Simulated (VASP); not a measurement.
Here is a VASP 6.6.1 calculation.

File INCAR:

```
ALGO     = Normal         # electronic algorithm
EDIFF    = 1E-6           # SCF threshold, eV
ENCUT    = 840            # plane-wave cutoff, eV
GGA      = PE             # functional
GGA_COMPAT= False        
ISIF     = 2              # what is computed and relaxed
ISMEAR   = 0              # smearing method
LASPH    = True           # aspherical terms in the spheres
LCHARG   = False          # write CHGCAR
LREAL    = False          # projectors in reciprocal space
LWAVE    = False          # write WAVECAR
NBANDS   = 15             # bands
NELM     = 120            # most SCF steps
PREC     = Accurate       # precision mode
SIGMA    = 0.02           # smearing width, eV
```

File KPOINTS:

```
k-points
0
Gamma
  10 10 10
```

Contents of POSCAR:

```
MgO
1.0
    0.0000000000      2.1687162618      2.1687162618
    2.1687162618      0.0000000000      2.1687162618
    2.1687162618      2.1687162618      0.0000000000
Mg O
1 1
Direct
    0.0000000000      0.0000000000      0.0000000000
    0.5000000000      0.5000000000      0.5000000000
```

Potentials or basis: VASP PAW PBE potentials, release 64 (Mg_sv, O).

Launch:

```sh
$ cat potpaw_PBE.64/Mg_sv/POTCAR potpaw_PBE.64/O/POTCAR > POTCAR
$ mpirun -np 1 vasp_std > vasp.out
```

Question: What does it give for the pressure?

Answer: -7.8 GPa.

Question: Estimate the band gap on the k mesh.

Answer: 3.93 eV.

Caveat: the cell stands under tension. As with any semilocal functional, this PBE gap is likely too small.

Timing: the PBE single point behind this (2 atoms in its input) took 23 s of wall time on one MPI rank of AMD EPYC 7R13 (Zen 3). The host was shared, so the time is rough.
